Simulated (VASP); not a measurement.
# Be2CdSe3 (P3m1) in VASP: single point with PBE

Aim: the single point of Be2CdSe3 with PBE.

Program: VASP 6.6.1. These are calculated values, not measurements. Logs are shortened: lines on timing, memory, paths and dates and some standing lists are left out, and cuts for length are marked.

### Step 1. The cell of the first run

Symmetry: P3m1, No. 156, trigonal system. The conventional cell has a = 3.875 Å, b = 3.875 Å, c = 9.736 Å, α = 90.00°, β = 90.00°, γ = 120.00°. Be (site symmetry 3m) has 4 Se at 2.22 to 2.34 Å within 2.9 Å. Be (site symmetry 3m) has 4 Se at 2.20 to 2.34 Å within 2.9 Å. Cd (site symmetry 3m) has 4 Se at 2.59 to 2.62 Å within 3.4 Å. Within 2.9 Å of Se (site symmetry 3m) lie 1 Be at 2.20 Å and 3 Cd at 2.59 Å. Se (site symmetry 3m) has 3 Be at 2.34 Å and 1 Cd at 2.62 Å within 3.1 Å. Within 2.9 Å of Se (site symmetry 3m) lie 4 Be at 2.22 to 2.34 Å.

### Step 2. Single point, PBE

File INCAR:

```
  PREC = Accurate
  ENCUT = 600
  EDIFF = 1E-6
  ISMEAR = 0
  SIGMA = 0.1
  LREAL = F
  LASPH = T
  NELM = 120
  ALGO = Normal
  ISIF = 2
  LWAVE = F
  LCHARG = F
  GGA = PE
  NBANDS = 26
  GGA_COMPAT = F
```

File KPOINTS:

```
Automatic mesh
0
Gamma
  6 6 2
```

File POSCAR:

```
Be2CdSe3
1.0
    3.8751771931      0.0000000000      0.0000000000
   -1.9375885966      3.3560018934      0.0000000000
    0.0000000000      0.0000000000      9.7361753050
Be Cd Se
2 1 3
Direct
    0.3333333333      0.6666666667      0.3513037562
    0.6666666667      0.3333333333      0.6507560911
    0.0000000000      0.0000000000      0.0109853563
    0.6666666667      0.3333333333      0.8769536469
    0.0000000000      0.0000000000      0.2804410111
    0.3333333333      0.6666666667      0.5795601384
```

Potentials or basis: VASP PAW PBE potentials, release 64 (Be, Cd, Se).

Started as:

```
> cat potpaw_PBE.64/Be/POTCAR potpaw_PBE.64/Cd/POTCAR potpaw_PBE.64/Se/POTCAR > POTCAR
> mpirun -np 1 vasp_std > vasp.out
```

OUTCAR:

```text
PREC = Accurate
   ENCUT = 600
   EDIFF = 1E-6
   ISMEAR = 0
   LREAL = F
   LASPH = T
   NELM = 120
   ISIF = 2
   GGA = PE

 ion  position               nearest neighbor table
   1  0.333  0.667  0.351-   6 2.22   5 2.34   5 2.34   5 2.34
   2  0.667  0.333  0.651-   4 2.20   6 2.34   6 2.34   6 2.34
   3  0.000  0.000  0.011-   4 2.59   4 2.59   4 2.59   5 2.62
   4  0.667  0.333  0.877-   2 2.20   3 2.59   3 2.59   3 2.59
   5  0.000  0.000  0.280-   1 2.34   1 2.34   1 2.34   3 2.62
   6  0.333  0.667  0.580-   1 2.22   2 2.34   2 2.34   2 2.34

  LATTYP: Found a hexagonal cell.
 ALAT       =     3.8751771931
 C/A-ratio  =     2.5124464818

  Lattice vectors:

 A1 = (   3.8751771931,   0.0000000000,   0.0000000000)
 A2 = (  -1.9375885966,   3.3560018934,   0.0000000000)
 A3 = (   0.0000000000,   0.0000000000,   9.7361753050)

Analysis of symmetry for initial positions (statically):
=====================================================================
 Subroutine PRICEL returns:
 Original cell was already a primitive cell.

 Routine SETGRP: Setting up the symmetry group for a
 hexagonal supercell.

 Subroutine GETGRP returns: Found  6 space group operations
 (whereof  6 operations were pure point group operations)
 out of a pool of 24 trial point group operations.

The static configuration has the point symmetry C_3v.

Analysis of symmetry for dynamics (positions and initial velocities):
=====================================================================
 Subroutine PRICEL returns:
 Original cell was already a primitive cell.

 Routine SETGRP: Setting up the symmetry group for a
 hexagonal supercell.

 Subroutine GETGRP returns: Found  6 space group operations
 (whereof  6 operations were pure point group operations)
 out of a pool of 24 trial point group operations.

The dynamic configuration has the point symmetry C_3v.

 Subroutine INISYM returns: Found  6 space group operations
 (whereof  6 operations are pure point group operations),
 and found     1 'primitive' translations

----------------------------------------------------------------------------------------

                                     Primitive cell

  volume of cell :     126.6200

  direct lattice vectors                    reciprocal lattice vectors
     3.875177193  0.000000000  0.000000000     0.258052716  0.148986805  0.000000000
    -1.937588597  3.356001893  0.000000000     0.000000000  0.297973610  0.000000000
     0.000000000  0.000000000  9.736175305     0.000000000  0.000000000  0.102709736

  length of vectors
     3.875177193  3.875177193  9.736175305     0.297973610  0.297973610  0.102709736

  position of ions in fractional coordinates (direct lattice)
     0.333333333  0.666666667  0.351303756
     0.666666667  0.333333333  0.650756091
     0.000000000  0.000000000  0.010985356
     0.666666667  0.333333333  0.876953647
     0.000000000  0.000000000  0.280441011
     0.333333333  0.666666667  0.579560138

  ion indices of the primitive-cell ions
   primitive index   ion index
                 1           1
                 2           2
                 3           3
                 4           4
                 5           5
                 6           6

----------------------------------------------------------------------------------------

 KPOINTS: Automatic mesh

Automatic generation of k-mesh.
 Grid dimensions read from file:
 generate k-points for:    6    6    2

 Generating k-lattice:

  Cartesian coordinates                     Fractional coordinates (reciprocal lattice)
     0.043008786  0.024831134  0.000000000     0.166666667 -0.000000000  0.000000000
     0.000000000  0.049662268  0.000000000     0.000000000  0.166666667  0.000000000
     0.000000000  0.000000000  0.051354868     0.000000000  0.000000000  0.500000000

  Length of vectors
     0.049662268  0.049662268  0.051354868

  Shift w.r.t. Gamma in fractional coordinates (k-lattice)
     0.000000000  0.000000000  0.000000000

 Subroutine IBZKPT returns following result:
 ===========================================

 Found     14 irreducible k-points:

 Following reciprocal coordinates:
            Coordinates               Weight
  0.000000  0.000000  0.000000      1.000000
  0.166667  0.000000  0.000000      6.000000
  0.333333  0.000000  0.000000      6.000000
  0.500000  0.000000  0.000000      3.000000
  0.166667  0.166667  0.000000      6.000000
  0.333333  0.166667  0.000000     12.000000
  0.333333  0.333333  0.000000      2.000000
  0.000000  0.000000  0.500000      1.000000
  0.166667  0.000000  0.500000      6.000000
  0.333333  0.000000  0.500000      6.000000
  0.500000  0.000000  0.500000      3.000000
  0.166667  0.166667  0.500000      6.000000
  0.333333  0.166667  0.500000     12.000000
  0.333333  0.333333  0.500000      2.000000
   k-points           NKPTS =     14   k-points in BZ     NKDIM =     14   number of bands    NBANDS=     26
   number of dos      NEDOS =    301   number of ions     NIONS =      6
   total plane-waves  NPLWV =  81920
   dimension x,y,z NGX =    32 NGY =   32 NGZ =   80
   dimension x,y,z NGXF=    64 NGYF=   64 NGZF=  160
   ions per type =               2   1   3
   NGX,Y,Z   is equivalent  to a cutoff of  13.73, 13.73, 13.66 a.u.
   NGXF,Y,Z  is equivalent  to a cutoff of  27.46, 27.46, 27.32 a.u.
 SYSTEM =  unknown system
   PREC   = accura    normal or accurate (medium, high low for compatibility)
   ISTART =      0    job   : 0-new  1-cont  2-samecut
   ICHARG =      2    charge: 1-file 2-atom 10-const
   ISPIN  =      1    spin polarized calculation?
   LNONCOLLINEAR =      F non collinear calculations
   LSORBIT =      F    spin-orbit coupling
   LASPH  =      T    aspherical Exc in radial PAW
   ENCUT  =  600.0 eV  44.10 Ry    6.64 a.u.   7.74  7.74 19.45*2*pi/ulx,y,z
   NELM   =    120;   NELMIN=  2; NELMDL= -5     # of ELM steps
   EDIFF  = 0.1E-05   stopping-criterion for ELM
   LREAL  =      F    real-space projection
   EDIFFG = 0.1E-04   stopping-criterion for IOM
   NSW    =      0    number of steps for IOM
   IBRION =     -1    ionic relax: 0-MD 1-quasi-New 2-CG
   NFREE  =      0    steps in history (QN), initial steepest desc. (CG)
   ISIF   =      2    stress and relaxation
   ISYM   =      2    0-nonsym 1-usesym 2-fastsym
   POTIM  = 0.5000    time-step for ionic-motion
   TEBEG  =    0.0;   TEEND  =   0.0 temperature during run
   PSTRESS=    0.0 pullay stress
   NELECT =      34.0000    total number of electrons
   NUPDOWN=      -1.0000    fix difference up-down
   EMIN   =  10.00;   EMAX   =-10.00  energy-range for DOS
   EFERMI =   0.00;   METHOD = LEGACY
   ISMEAR =     0;   SIGMA  =   0.10  broadening in eV -4-tet -1-fermi 0-gaus
   EFERMI_NEDOS =   21; number of points for ismear=-14 and -15
   IALGO  =     38    algorithm
   IMIX   =      4    mixing-type and parameters
     AMIX     =   0.40;   BMIX     =  1.00
     AMIX_MAG =   1.60;   BMIX_MAG =  1.00
  volume/ion in A,a.u.               =      21.10       142.41
  Fermi-wavevector in a.u.,A,eV,Ry     =   1.056170  1.995872 15.177227  1.115495
  Thomas-Fermi vector in A             =   2.191396
   LORBIT       =      0    0 simple, 1 ext, 2 COOP (PROOUT), +10 PAW based schemes
   GGA     = PE    functional components
   LHFCALC =     F    Hartree Fock is set to
   AEXX    =    0.0000 exact exchange contribution
   IVDW    =     0    specifies the selected vdW correction
   LEPSILON=     F    determine dielectric tensor
   LRPA    =     F    only Hartree local field effects (RPA)
 non-spin polarized calculation
 Gauss-broadening in eV      SIGMA  =   0.10
  energy-cutoff  :      600.00
  volume of cell :      126.62
 maximum number of plane-waves:      4266
 NGX is ok and might be reduce to    32

 number of electron      34.0000003 magnetization

 Free energy of the ion-electron system (eV)
  ---------------------------------------------------
  ext. energy  EPLUGINS =         0.00000000
  ---------------------------------------------------
  free energy    TOTEN  =       -22.51493399 eV

  energy without entropy =      -22.51493399  energy(sigma->0) =      -22.51493399

 E-fermi :   3.2738     XC(G=0):  -9.1708

 val. band max:        2.7786307427   @ k =   0.0000   0.0000   0.0000
 cond. band min:       4.2587176381   @ k =   0.0000   0.0000   0.0000
 fundamental gap:      1.4800868954
 Fermi energy:         3.2738271008

 k-point     1 :       0.0000    0.0000    0.0000
  band No.  band energies     occupation
      1     -11.0806      2.00000
      2     -10.4521      2.00000
      3     -10.0624      2.00000
      4      -5.6232      2.00000
      5      -5.6232      2.00000
      6      -5.6071      2.00000
[... 18 lines left out ...]
     25       7.6964      0.00000
     26       9.7560      0.00000

 k-point     2 :       0.1667    0.0000    0.0000
  band No.  band energies     occupation
      1     -10.9072      2.00000
      2     -10.3301      2.00000
      3      -9.9659      2.00000
      4      -5.6013      2.00000
      5      -5.5840      2.00000
      6      -5.5361      2.00000
[... 18 lines left out ...]
     25       8.4350      0.00000
     26       8.8089      0.00000

 k-point     3 :       0.3333    0.0000    0.0000
  band No.  band energies     occupation
      1     -10.4839      2.00000
      2     -10.0745      2.00000
      3      -9.7909      2.00000
      4      -5.5558      2.00000
      5      -5.5372      2.00000
      6      -5.3969      2.00000
[... 282 lines left out ...]
 k-point    13 :       0.3333    0.1667    0.5000
  band No.  band energies     occupation
      1     -10.1928      2.00000
      2      -9.9695      2.00000
      3      -9.7237      2.00000
      4      -5.5841      2.00000
      5      -5.4743      2.00000
      6      -5.3580      2.00000
[... 18 lines left out ...]
     25       9.2248      0.00000
     26       9.9167      0.00000

 k-point    14 :       0.3333    0.3333    0.5000
  band No.  band energies     occupation
      1     -10.0257      2.00000
      2      -9.8790      2.00000
      3      -9.7411      2.00000
      4      -5.6182      2.00000
      5      -5.3690      2.00000
      6      -5.3508      2.00000
[... 18 lines left out ...]
     25       9.4663      0.00000
     26       9.9827      0.00000

------------------------ aborting loop because EDIFF is reached ----------------------------------------

  FORCE on cell =-STRESS in cart. coord.  units (eV):
  Direction    XX          YY          ZZ          XY          YZ          ZX
  --------------------------------------------------------------------------------------
  -------------------------------------------------------------------------------------
  Total       -0.0406739     -0.0406739      0.4322649      0.0000000     -0.0000000      0.0000000
  in kB       -0.5146647     -0.5146647      5.4696362      0.0000000     -0.0000000      0.0000000
  external PRESSURE =       1.4801023 kB  Pullay stress =       0.0000000 kB

 VOLUME and BASIS-vectors are now :
 -----------------------------------------------------------------------------
  energy-cutoff  :      600.00
  volume of cell :      126.62
      direct lattice vectors                 reciprocal lattice vectors
     3.875177193  0.000000000  0.000000000     0.258052716  0.148986805  0.000000000
    -1.937588597  3.356001893  0.000000000     0.000000000  0.297973610  0.000000000
     0.000000000  0.000000000  9.736175305     0.000000000  0.000000000  0.102709736

 POSITION                                       TOTAL-FORCE (eV/Angst)
 -----------------------------------------------------------------------------------
     -0.00000      2.23733      3.42035         0.000000     -0.000000     -0.014172
      1.93759      1.11867      6.33588         0.000000     -0.000000     -0.004080
      0.00000      0.00000      0.10696        -0.000000      0.000000     -0.021548
      1.93759      1.11867      8.53817        -0.000000      0.000000     -0.023854
      0.00000      0.00000      2.73042         0.000000     -0.000000      0.051129
     -0.00000      2.23733      5.64270         0.000000     -0.000000      0.012526
 -----------------------------------------------------------------------------------
    total drift:                               -0.000000     -0.000000      0.000066

  FREE ENERGIE OF THE ION-ELECTRON SYSTEM (eV)
  ---------------------------------------------------
  free  energy   TOTEN  =       -22.5149339927 eV

  energy  without entropy=      -22.5149339927  energy(sigma->0) =      -22.51493399
```

Wall time 48 s (1 thread of Intel Xeon (Emerald Rapids), shared host); peak memory 0.3 GiB.

What came out:

```yaml
Free_energy: -22.5149 eV
Pressure: 0.1 GPa
Largest_force: 0.051 eV/Å
Band_gap_on_the_k_mesh: 1.48 eV
```

Forces in eV/Å, atoms in the order of the input:
```
Be   0.000  0.000 -0.014
Be   0.000  0.000 -0.004
Cd   0.000  0.000 -0.022
Se   0.000  0.000 -0.024
Se   0.000  0.000  0.051
Se   0.000  0.000  0.013
```
